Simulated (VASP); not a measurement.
# TiNi (P4/mmm) in VASP: single point with r2SCAN

Aim: the single point of TiNi with r2SCAN.

Program: VASP 6.6.1. These are calculated values, not measurements. Logs are shortened: lines on timing, memory, paths and dates and some standing lists are left out, and cuts for length are marked.

## (1) The cell of the first run

Symmetry: P4/mmm, No. 123, tetragonal system. Conventional cell: a = 2.843 Å, b = 2.843 Å, c = 3.291 Å, α = 90.00°, β = 90.00°, γ = 90.00°. Within 3.4 Å of Ti (site symmetry 4/mmm) lie 8 Ni at 2.60 Å and 6 Ti at 2.84 to 3.29 Å. Ni (site symmetry 4/mmm) has 8 Ti at 2.60 Å and 6 Ni at 2.84 to 3.29 Å within 3.4 Å.

## (2) Single point, r2SCAN, collinear spin, ferromagnetic start

File POSCAR:

```
TiNi
1.0
    2.8433806674      0.0000000000      0.0000000000
    0.0000000000      2.8433806674      0.0000000000
    0.0000000000      0.0000000000      3.2911533816
Ti Ni
1 1
Direct
    0.5000000000      0.5000000000      0.5000000000
    0.0000000000      0.0000000000      0.0000000000
```

File INCAR.step1:

```
ALGO = Normal
EDIFF = 1E-5
ENCUT = 660
GGA = PE
GGA_COMPAT = False
ISMEAR = 1
ISPIN = 2
LASPH = True
LCHARG = False
LMAXMIX = 4
LREAL = False
LWAVE = True
MAGMOM = 0 1.5
NBANDS = 22
NELM = 200
PREC = Accurate
SIGMA = 0.1
```

File INCAR.step2:

```
ALGO = Normal
EDIFF = 1E-6
ENCUT = 660
GGA_COMPAT = False
ISIF = 2
ISMEAR = 1
ISPIN = 2
ISTART = 1
LASPH = True
LCHARG = False
LMAXMIX = 4
LMIXTAU = True
LORBIT = 11
LREAL = False
LWAVE = False
MAGMOM = 0 1.5
METAGGA = R2SCAN
NBANDS = 22
NELM = 200
PREC = Accurate
SIGMA = 0.1
```

File KPOINTS:

```
k-points
0
Gamma
  8 8 6
```

Potentials or basis: VASP PAW PBE potentials, release 64 (Ti_sv, Ni).

Run with:

```sh
cat potpaw_PBE.64/Ti_sv/POTCAR potpaw_PBE.64/Ni/POTCAR > POTCAR
cp INCAR.step1 INCAR
mpirun -np 1 vasp_std > vasp.out
cp INCAR.step2 INCAR
mpirun -np 1 vasp_std > vasp.out
```

OUTCAR:

```text
EDIFF = 1E-6
   ENCUT = 660
   ISIF = 2
   ISMEAR = 1
   ISPIN = 2
   ISTART = 1
   LASPH = True
   LORBIT = 11
   LREAL = False
   METAGGA = R2SCAN
   NELM = 200
   PREC = Accurate

 ion  position               nearest neighbor table
   1  0.500  0.500  0.500-   2 2.60   2 2.60   2 2.60   2 2.60   2 2.60   2 2.60   2 2.60   2 2.60

   2  0.000  0.000  0.000-   1 2.60   1 2.60   1 2.60   1 2.60   1 2.60   1 2.60   1 2.60   1 2.60

  LATTYP: Found a simple tetragonal cell.
 ALAT       =     2.8433806674
 C/A-ratio  =     1.1574789895

  Lattice vectors:

 A1 = (   2.8433806674,   0.0000000000,   0.0000000000)
 A2 = (   0.0000000000,   2.8433806674,   0.0000000000)
 A3 = (   0.0000000000,   0.0000000000,   3.2911533816)

Analysis of symmetry for initial positions (statically):
=====================================================================
 Subroutine PRICEL returns:
 Original cell was already a primitive cell.

 Routine SETGRP: Setting up the symmetry group for a
 simple tetragonal supercell.

 Subroutine GETGRP returns: Found 16 space group operations
 (whereof 16 operations were pure point group operations)
 out of a pool of 16 trial point group operations.

The static configuration has the point symmetry D_4h.

Analysis of symmetry for dynamics (positions and initial velocities):
=====================================================================
 Subroutine PRICEL returns:
 Original cell was already a primitive cell.

 Routine SETGRP: Setting up the symmetry group for a
 simple tetragonal supercell.

 Subroutine GETGRP returns: Found 16 space group operations
 (whereof 16 operations were pure point group operations)
 out of a pool of 16 trial point group operations.

The dynamic configuration has the point symmetry D_4h.

Analysis of structural, dynamic, and magnetic symmetry:
=====================================================================
 Subroutine PRICEL returns:
 Original cell was already a primitive cell.

 Routine SETGRP: Setting up the symmetry group for a
 simple tetragonal supercell.

 Subroutine GETGRP returns: Found 16 space group operations
 (whereof 16 operations were pure point group operations)
 out of a pool of 16 trial point group operations.

The overall configuration has the point symmetry D_4h.

 Subroutine INISYM returns: Found 16 space group operations
 (whereof 16 operations are pure point group operations),
 and found     1 'primitive' translations

----------------------------------------------------------------------------------------

                                     Primitive cell

  volume of cell :      26.6084

  direct lattice vectors                    reciprocal lattice vectors
     2.843380667  0.000000000  0.000000000     0.351694028  0.000000000  0.000000000
     0.000000000  2.843380667  0.000000000     0.000000000  0.351694028  0.000000000
     0.000000000  0.000000000  3.291153382     0.000000000  0.000000000  0.303844848

  length of vectors
     2.843380667  2.843380667  3.291153382     0.351694028  0.351694028  0.303844848

  position of ions in fractional coordinates (direct lattice)
     0.500000000  0.500000000  0.500000000
     0.000000000  0.000000000  0.000000000

  ion indices of the primitive-cell ions
   primitive index   ion index
                 1           1
                 2           2

----------------------------------------------------------------------------------------

 KPOINTS: k-points

Automatic generation of k-mesh.
 Grid dimensions read from file:
 generate k-points for:    8    8    6

 Generating k-lattice:

  Cartesian coordinates                     Fractional coordinates (reciprocal lattice)
     0.043961753  0.000000000  0.000000000     0.125000000  0.000000000  0.000000000
     0.000000000  0.043961753  0.000000000     0.000000000  0.125000000  0.000000000
     0.000000000  0.000000000  0.050640808     0.000000000  0.000000000  0.166666667

  Length of vectors
     0.043961753  0.043961753  0.050640808

  Shift w.r.t. Gamma in fractional coordinates (k-lattice)
     0.000000000  0.000000000  0.000000000

 Subroutine IBZKPT returns following result:
 ===========================================

 Found     60 irreducible k-points:

 Following reciprocal coordinates:
            Coordinates               Weight
  0.000000  0.000000  0.000000      1.000000
  0.125000  0.000000  0.000000      4.000000
  0.250000  0.000000  0.000000      4.000000
  0.375000  0.000000  0.000000      4.000000
  0.500000  0.000000  0.000000      2.000000
  0.125000  0.125000  0.000000      4.000000
[... 16 lines left out ...]
  0.375000  0.125000  0.166667     16.000000
  0.500000  0.125000  0.166667      8.000000
 [... further k-points ...]
   k-points           NKPTS =     60   k-points in BZ     NKDIM =     60   number of bands    NBANDS=     22
   number of dos      NEDOS =    301   number of ions     NIONS =      2
   total plane-waves  NPLWV =  16128
   dimension x,y,z NGX =    24 NGY =   24 NGZ =   28
   dimension x,y,z NGXF=    48 NGYF=   48 NGZF=   56
   ions per type =               1   1
   NGX,Y,Z   is equivalent  to a cutoff of  14.03, 14.03, 14.14 a.u.
   NGXF,Y,Z  is equivalent  to a cutoff of  28.06, 28.06, 28.29 a.u.
 SYSTEM =  unknown system
   PREC   = accura    normal or accurate (medium, high low for compatibility)
   ISTART =      1    job   : 0-new  1-cont  2-samecut
   ICHARG =      0    charge: 1-file 2-atom 10-const
   ISPIN  =      2    spin polarized calculation?
   LNONCOLLINEAR =      F non collinear calculations
   LSORBIT =      F    spin-orbit coupling
   LASPH  =      T    aspherical Exc in radial PAW
   ENCUT  =  660.0 eV  48.51 Ry    6.96 a.u.   5.96  5.96  6.89*2*pi/ulx,y,z
   NELM   =    200;   NELMIN=  2; NELMDL=  0     # of ELM steps
   EDIFF  = 0.1E-05   stopping-criterion for ELM
   LREAL  =      F    real-space projection
   EDIFFG = 0.1E-04   stopping-criterion for IOM
   NSW    =      0    number of steps for IOM
   IBRION =     -1    ionic relax: 0-MD 1-quasi-New 2-CG
   NFREE  =      0    steps in history (QN), initial steepest desc. (CG)
   ISIF   =      2    stress and relaxation
   ISYM   =      2    0-nonsym 1-usesym 2-fastsym
   POTIM  = 0.5000    time-step for ionic-motion
   TEBEG  =    0.0;   TEEND  =   0.0 temperature during run
   PSTRESS=    0.0 pullay stress
   NELECT =      22.0000    total number of electrons
   NUPDOWN=      -1.0000    fix difference up-down
   EMIN   =  10.00;   EMAX   =-10.00  energy-range for DOS
   EFERMI =   0.00;   METHOD = LEGACY
   ISMEAR =     1;   SIGMA  =   0.10  broadening in eV -4-tet -1-fermi 0-gaus
   EFERMI_NEDOS =   21; number of points for ismear=-14 and -15
   IALGO  =     38    algorithm
   IMIX   =      4    mixing-type and parameters
     AMIX     =   0.40;   BMIX     =  1.00
     AMIX_MAG =   1.60;   BMIX_MAG =  1.00
  volume/ion in A,a.u.               =      13.30        89.78
  Fermi-wavevector in a.u.,A,eV,Ry     =   1.536537  2.903634 32.122618  2.360946
  Thomas-Fermi vector in A             =   2.643172
   LORBIT       =     11    0 simple, 1 ext, 2 COOP (PROOUT), +10 PAW based schemes
   METAGGA = R2SCAN    functional components
   LHFCALC =     F    Hartree Fock is set to
   AEXX    =    0.0000 exact exchange contribution
   IVDW    =     0    specifies the selected vdW correction
   LEPSILON=     F    determine dielectric tensor
   LRPA    =     F    only Hartree local field effects (RPA)
 spin polarized calculation
 Methfessel and Paxton  Order N= 1 SIGMA  =   0.10
  energy-cutoff  :      660.00
  volume of cell :       26.61
 maximum number of plane-waves:      1040
 NGX is ok and might be reduce to    24

 number of electron      21.9999994 magnetization      -0.0002502

 number of electron      21.9999994 magnetization       0.0000706

 Free energy of the ion-electron system (eV)
  ---------------------------------------------------
  ext. energy  EPLUGINS =         0.00000000
  ---------------------------------------------------
  free energy    TOTEN  =       -25.54608021 eV

  energy without entropy =      -25.54553450  energy(sigma->0) =      -25.54589831

 E-fermi :   9.6030     XC(G=0): -13.5658

 val. band max:        9.5961040245   @ k =   0.3750   0.3750   0.1667
 cond. band min:       9.6261530905   @ k =   0.2500   0.0000   0.0000
 fundamental gap:      0.0300490660
 Fermi energy:         9.6029717267

 spin component 1

 k-point     1 :       0.0000    0.0000    0.0000
  band No.  band energies     occupation
      1     -49.9103      1.00000
      2     -25.0660      1.00000
      3     -24.8710      1.00000
      4     -24.8710      1.00000
      5       1.3470      1.00000
      6       5.3920      1.00000
[... 14 lines left out ...]
     21      29.8859      0.00000
     22      30.1351      0.00000
[... 552 lines left out ...]
  band No.  band energies     occupation
      1     -49.8438      1.00000
      2     -25.3234      1.00000
      3     -25.0404      1.00000
      4     -24.8937      1.00000
      5       5.4139      1.00000
      6       5.9596      1.00000
[... 14 lines left out ...]
     21      27.6299      0.00000
     22      29.9169      0.00000

 [... further k-points ...]

 spin component 2

 k-point     1 :       0.0000    0.0000    0.0000
  band No.  band energies     occupation
      1     -49.9103      1.00000
      2     -25.0660      1.00000
      3     -24.8709      1.00000
      4     -24.8709      1.00000
      5       1.3470      1.00000
      6       5.3920      1.00000
[... 14 lines left out ...]
     21      29.8860      0.00000
     22      30.1351      0.00000
[... 552 lines left out ...]
  band No.  band energies     occupation
      1     -49.8438      1.00000
      2     -25.3233      1.00000
      3     -25.0404      1.00000
      4     -24.8936      1.00000
      5       5.4139      1.00000
      6       5.9596      1.00000
[... 14 lines left out ...]
     21      27.6299      0.00000
     22      29.9170      0.00000

 [... further k-points ...]

------------------------ aborting loop because EDIFF is reached ----------------------------------------

  FORCE on cell =-STRESS in cart. coord.  units (eV):
  Direction    XX          YY          ZZ          XY          YZ          ZX
  --------------------------------------------------------------------------------------
  -------------------------------------------------------------------------------------
  Total        0.0811537      0.0811537     -0.1565946      0.0000000      0.0000000     -0.0000000
  in kB        4.8865302      4.8865302     -9.4290750      0.0000000      0.0000000     -0.0000000
  external PRESSURE =       0.1146618 kB  Pullay stress =       0.0000000 kB

 VOLUME and BASIS-vectors are now :
 -----------------------------------------------------------------------------
  energy-cutoff  :      660.00
  volume of cell :       26.61
      direct lattice vectors                 reciprocal lattice vectors
     2.843380667  0.000000000  0.000000000     0.351694028  0.000000000  0.000000000
     0.000000000  2.843380667  0.000000000     0.000000000  0.351694028  0.000000000
     0.000000000  0.000000000  3.291153382     0.000000000  0.000000000  0.303844848

 POSITION                                       TOTAL-FORCE (eV/Angst)
 -----------------------------------------------------------------------------------
      1.42169      1.42169      1.64558         0.000000      0.000000      0.000000
      0.00000      0.00000      0.00000         0.000000      0.000000      0.000000
 -----------------------------------------------------------------------------------
    total drift:                                0.000000      0.000000     -0.000000

  FREE ENERGIE OF THE ION-ELECTRON SYSTEM (eV)
  ---------------------------------------------------
  free  energy   TOTEN  =       -25.5460802104 eV

  energy  without entropy=      -25.5455344971  energy(sigma->0) =      -25.54589831

 total charge

# of ion       s       p       d       tot
------------------------------------------
    1        2.239   6.170   1.828  10.237
    2        0.591   0.514   8.332   9.437
--------------------------------------------------
tot          2.830   6.685  10.160  19.674

 magnetization (x)

# of ion       s       p       d       tot
------------------------------------------
    1       -0.000  -0.000   0.000   0.000
    2        0.000   0.000   0.000   0.000
--------------------------------------------------
tot          0.000   0.000   0.000   0.000
```

Run time: 7.3 min. Hardware: 1 thread of Oxide Virtual Turin-like, shared host; peak memory 0.19 GiB.

What came out:

| Quantity | Value |
| --- | --- |
| Free energy | -25.5461 eV |
| Pressure | 0.0 GPa |
| Band gap on the k mesh | zero (filled and empty bands overlap) |
| Net moment | 0.00 μB per cell |
| Valence electrons inside the program's atomic spheres | Ti 10.24; Ni 9.44 |

Levels at points of the mesh, in eV from the Fermi level:
Spin up:
| k point | band 9 | band 10 | band 11 | band 12 | band 13 | band 14 |
| --- | --- | --- | --- | --- | --- | --- |
| (0.00, 0.00, 0.00) | -2.19 | -1.75 | 0.06 | 0.77 | 2.77 | 2.77 |
| (0.50, 0.00, 0.00) | -2.11 | -1.81 | -0.51 | -0.25 | -0.18 | 1.17 |
| (0.50, 0.50, 0.00) | -1.11 | -0.27 | 1.19 | 1.19 | 1.85 | 2.23 |
| (0.00, 0.00, 0.50) | -2.03 | -1.61 | -1.41 | -1.00 | 1.35 | 1.35 |
| (0.50, 0.00, 0.50) | -1.73 | -0.68 | -0.11 | 0.25 | 0.54 | 2.34 |
| (0.50, 0.50, 0.50) | -2.03 | -2.03 | -1.53 | -1.10 | 3.06 | 3.83 |
Spin down:
| k point | band 9 | band 10 | band 11 | band 12 | band 13 | band 14 |
| --- | --- | --- | --- | --- | --- | --- |
| (0.00, 0.00, 0.00) | -2.19 | -1.75 | 0.06 | 0.77 | 2.77 | 2.77 |
| (0.50, 0.00, 0.00) | -2.11 | -1.81 | -0.51 | -0.25 | -0.18 | 1.17 |
| (0.50, 0.50, 0.00) | -1.11 | -0.27 | 1.19 | 1.19 | 1.85 | 2.23 |
| (0.00, 0.00, 0.50) | -2.03 | -1.61 | -1.41 | -1.00 | 1.35 | 1.35 |
| (0.50, 0.00, 0.50) | -1.73 | -0.68 | -0.11 | 0.25 | 0.54 | 2.34 |
| (0.50, 0.50, 0.50) | -2.03 | -2.03 | -1.53 | -1.10 | 3.06 | 3.83 |

Caveat: the moments typed at the start vanished in this run; the PAW data sets were made with another functional, which shifts forces and pressure a little.

The gap in the log of VASP goes by the Fermi energy; the results here count the filled bands.